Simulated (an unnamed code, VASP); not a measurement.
# Two plane-wave programs on Ir

```xyz
8
Lattice="4.9090 0.0000 0.0000 0.0000 4.9090 0.0000 0.0000 0.0000 4.9090" Properties=species:S:1:pos:R:3 pbc="T T T"
Ir    0.0000    4.9090    0.0000
Ir    2.4545    2.4545    2.4545
Ir    1.2273    0.0000    2.4545
Ir    3.6818    0.0000    2.4545
Ir    2.4545    1.2273    0.0000
Ir    2.4545    3.6818    0.0000
Ir    4.9090    2.4545    1.2273
Ir    0.0000    2.4545    3.6818
```

Alike in both runs: functional r2SCAN; k mesh 5 × 5 × 5; occupations fermi-dirac, width 0.1 eV; no spin polarisation.

The unnamed code relaxed the structure, and its values are those at the end. VASP's run is a single point on that final structure, the one shown.

```csv
,VASP,unnamed code
version,VASP 6.6.1,unnamed code
potentials or method,"VASP PAW PBE potentials, release 64 (Ir_sv_GW)","plane waves (500 eV) with PAW, scalar-relativistic"
plane-wave cutoff (eV),620,500
valence electrons in the cell,136,136
```

The unnamed code gave:

| Item | Value |
| --- | --- |
| pressure (GPa) | 0.0 |

Question: Estimate VASP's values.

Answer: Pressure (GPa): -0.8.

VASP's potentials were made for PBE, not for r2SCAN. The functional is the same, so the differences come from potentials, cutoffs and numerics.

Spin-orbit coupling is off throughout.
